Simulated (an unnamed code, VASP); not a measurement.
**One calculation of HfO2, two programs**

POSCAR

```
HfO2
1.0
    0.0000000000      2.5923900125      2.4659319631
    2.5923900125      0.0000000000      2.4659319631
    2.5923900125      2.5923900125      0.0000000000
Hf O
1 2
Direct
    0.0000000000      0.0000000000      0.0000000000
    0.2500000000      0.2500000000      0.2500000000
    0.7500000000      0.7500000000      0.7500000000
```

INCAR.step1

```
SYSTEM = HfO2
ALGO = Normal ; EDIFF = 1E-4
ENCUT = 520 ; GGA = PE
ISMEAR = 0 ; LASPH = .TRUE.
LCHARG = .FALSE. ; LREAL = .FALSE.
LWAVE = .TRUE. ; NBANDS = 18
NELM = 60 ; PREC = Accurate
SIGMA = 0.05
```

Contents of INCAR.step2:

```
SYSTEM = HfO2
ALGO = Normal ; EDIFF = 1E-6
ENCUT = 520 ; ISIF = 2
ISMEAR = 0 ; ISTART = 1
LASPH = .TRUE. ; LCHARG = .FALSE.
LMIXTAU = .TRUE. ; LREAL = .FALSE.
LWAVE = .FALSE. ; METAGGA = R2SCAN
NBANDS = 18 ; NELM = 60
PREC = Accurate ; SIGMA = 0.05
```

Contents of KPOINTS:

```
k-points
0
G
  8 8 8
  0 0 0
```

Input for the unnamed code:

```yaml
crystal:
  lattice:
    - [0.0, 2.5923900125, 2.4659319631]
    - [2.5923900125, 0.0, 2.4659319631]
    - [2.5923900125, 2.5923900125, 0.0]
  atoms:
    - { symbol: Hf, position: [0.0, 0.0, 0.0] }
    - { symbol: O, position: [0.25, 0.25, 0.25] }
    - { symbol: O, position: [0.75, 0.75, 0.75] }
basis:
  ecutwfc: 500
kpoints:
  mp_grid: { grid: [8, 8, 8] }
hamiltonian:
  xc: r2scan
scf:
  occupations: { method: gaussian, width: 0.05 }
output:
  forces: true
  stress: true
  eigenvalues: true
```

Change from the starting cell: strain +0.025 along x and y, -0.025 along z, atoms carried along.

Alike in both runs: task single point; functional r2SCAN; k mesh 8 × 8 × 8; occupations gaussian, width 0.05 eV; no spin polarisation.

|  | VASP | unnamed code |
| --- | --- | --- |
| version | VASP 6.6.1 | unnamed code |
| potentials or method | VASP PAW PBE potentials, release 64 (Hf_pv, O) | scalar-relativistic, plane waves, PAW |
| plane-wave cutoff (eV) | 520 | 500 |
| valence electrons in the cell | 22 | 38 |

```csv
,VASP,unnamed code,unnamed code less VASP
gap on the k mesh at the Fermi level (eV),3.70,3.71,+0.010
least direct gap on the mesh (eV),3.81,3.81,+0.001
pressure (GPa),-9.7,-6.1,+3.66
"traceless stress, the component that is largest in VASP (GPa)",16.12,15.87,-0.253
```

VASP's potentials were made for PBE, not for r2SCAN. VASP's potentials hold 22 valence electrons a cell and the unnamed code's 38, so a difference there can come from the potentials and not from the codes.

Neither program's run includes spin-orbit coupling.

Time and hardware:

|  | unnamed code | VASP |
| --- | --- | --- |
| wall time | 2.7 s | not given |
| run on | 2 threads | 1 core |
| processor | virtual AMD Turin (Zen 5) | Intel Xeon Platinum 8488C (Sapphire Rapids) |
| launch command | `dft run input.yaml --threads 2 --pin off --max-ram 5120MiB --backend cpu --events-out ev --progress --plain --runs-dir out` | `mpirun -np 1 vasp_std > vasp.out` |

Each time is that of a single run on a host shared with other jobs, which can slow it. A run may also have computed things that aren't shown. The unnamed code was a development build. These times show the scale of the cost.
